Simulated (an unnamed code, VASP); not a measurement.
# One calculation of MgO, two programs

The input POSCAR:

```
MgO
1.0
    3.2210918786      0.0000000001      0.0000000000
   -1.6105459393      2.7895473948      0.0000000000
    0.0000000000      0.0000000000      4.9315954025
Mg O
2 2
Direct
    0.3333333333      0.6666666667     -0.0098385153
    0.6666666667      0.3333333333      0.4901614847
    0.3333333333      0.6666666667      0.3848385153
    0.6666666667      0.3333333333      0.8848385153
```

Contents of INCAR.step1:

```
SYSTEM = MgO
PREC     = Accurate       ! precision mode
ENCUT    = 920            ! plane-wave cutoff, eV
ISMEAR   = 0              ! smearing method
SIGMA    = 0.01           ! smearing width, eV
LREAL    = .FALSE.        ! projectors in reciprocal space
LASPH    = .TRUE.         ! aspherical terms in the spheres
NELM     = 120            ! most SCF steps
NBANDS   = 24             ! bands
GGA      = PE             ! functional
ALGO     = Normal         ! electronic algorithm
EDIFF    = 1E-5           ! SCF threshold, eV
LWAVE    = .TRUE.         ! write WAVECAR
LCHARG   = .FALSE.        ! write CHGCAR
GGA_COMPAT= .FALSE.
```

INCAR.step2

```
SYSTEM = MgO
PREC     = Accurate       ! precision mode
ENCUT    = 920            ! plane-wave cutoff, eV
EDIFF    = 1E-6           ! SCF threshold, eV
ISMEAR   = 0              ! smearing method
SIGMA    = 0.01           ! smearing width, eV
LREAL    = .FALSE.        ! projectors in reciprocal space
LASPH    = .TRUE.         ! aspherical terms in the spheres
NELM     = 120            ! most SCF steps
ALGO     = Normal         ! electronic algorithm
ISIF     = 2              ! what is computed and relaxed
LWAVE    = .FALSE.        ! write WAVECAR
LCHARG   = .FALSE.        ! write CHGCAR
METAGGA  = R2SCAN         ! meta-GGA
LMIXTAU  = .TRUE.       
NBANDS   = 24             ! bands
ISTART   = 1            
GGA_COMPAT= .FALSE.
```

The input KPOINTS:

```
Automatic mesh
0
G
  9 9 4
  0 0 0
```

Input for the unnamed code:

```yaml
crystal:
  lattice:
    - [3.2210918786, 1.0e-10, 0.0]
    - [-1.6105459393, 2.7895473948, 0.0]
    - [0.0, 0.0, 4.9315954025]
  atoms:
    - { symbol: Mg, position: [0.3333333333, 0.6666666667, -0.0098385153] }
    - { symbol: Mg, position: [0.6666666667, 0.3333333333, 0.4901614847] }
    - { symbol: O, position: [0.3333333333, 0.6666666667, 0.3848385153] }
    - { symbol: O, position: [0.6666666667, 0.3333333333, 0.8848385153] }
kpoints:
  mp_grid: { grid: [9, 9, 4] }
hamiltonian:
  xc: r2scan
scf:
  occupations: { method: fixed }
  n_extra_bands: 5
output:
  forces: true
  stress: true
  eigenvalues: true
```

Alike in both runs: task single point; functional r2SCAN; k mesh 9 × 9 × 4; no spin polarisation.

|  | VASP | unnamed code |
| --- | --- | --- |
| version | VASP 6.6.1 | unnamed code |
| potentials or method | VASP PAW PBE potentials, release 64 (Mg_sv, O) | plane waves, PAW |
| plane-wave cutoff (eV) | 920 | 500 |
| occupations | gaussian, width 0.01 eV | fixed |
| valence electrons in the cell | 32 | 32 |

```csv
,VASP,unnamed code,unnamed code less VASP
gap on the k mesh at the Fermi level (eV),4.59,4.59,-0.002
pressure (GPa),9.5,8.9,-0.57
"traceless stress, the component that is largest in VASP (GPa)",-0.88,-0.77,+0.110
rms of the force components (eV/Å),0.043,0.033,-0.0095
```

VASP's potentials were made for PBE, not for r2SCAN. Atom by atom the forces differ by 0.009 eV/Å (rms over components).

How long it took:

- unnamed code: 3.7 s of wall time on 2 threads of an Arm Neoverse V1, started by `dft run input.yaml --threads 2 --pin off --max-ram 2764MiB --backend cpu --events-out ev --progress --plain --runs-dir out`.

Each time is that of a single run on a shared host, so it is rough. A time includes anything else that the run computed. The unnamed code was a development build. These times show the scale of the cost.
